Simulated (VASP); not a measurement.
A run of VASP 6.6.1 is set up as follows.

The input INCAR:

```
ALGO = Normal
EDIFF = 1E-7
EDIFFG = -0.002
ENCUT = 600
GGA = CA
GGA_COMPAT = F
IBRION = 2
ISIF = 3
ISMEAR = 0
LASPH = T
LCHARG = F
LREAL = F
LWAVE = F
NELM = 120
NELMIN = 4
NSW = 100
PREC = Accurate
SIGMA = 0.02
```

Contents of KPOINTS:

```
k-points
0
Gamma
  12 12 6
```

File POSCAR:

```
BN
1.0
    2.5231052638      0.0000000000      0.0000000000
   -1.2615526319      2.1850732549      0.0000000000
    0.0000000000      0.0000000000      4.1752672262
B N
2 2
Direct
    0.3333333333      0.6666666667     -0.0001461617
    0.6666666667      0.3333333333      0.4998538383
    0.3333333333      0.6666666667      0.3741461617
    0.6666666667      0.3333333333      0.8741461617
```

Potentials or basis: VASP PAW LDA potentials, release 64 (B, N).

Run with:

```sh
$ cat potpaw_LDA.64/B/POTCAR potpaw_LDA.64/N/POTCAR > POTCAR
$ mpirun -np 1 vasp_std > vasp.out
```

(1) Predict the relaxed volume.

(2) Predict the space group after relaxing (to 0.1 Å).

(3) Predict the relaxed cell.

Answers

(1) 5.77 Å³/atom.

(2) P6_3mc (No. 186).

(3) a = 2.525 Å, b = 2.525 Å, c = 4.178 Å, α = 90.00°, β = 90.00°, γ = 120.00°.

Time and hardware: the LDA cell relaxation behind this (4 atoms in its input) took 65 s (wall time) on one MPI rank of Intel Xeon 8481C. The host was shared with other jobs, which can slow a run.
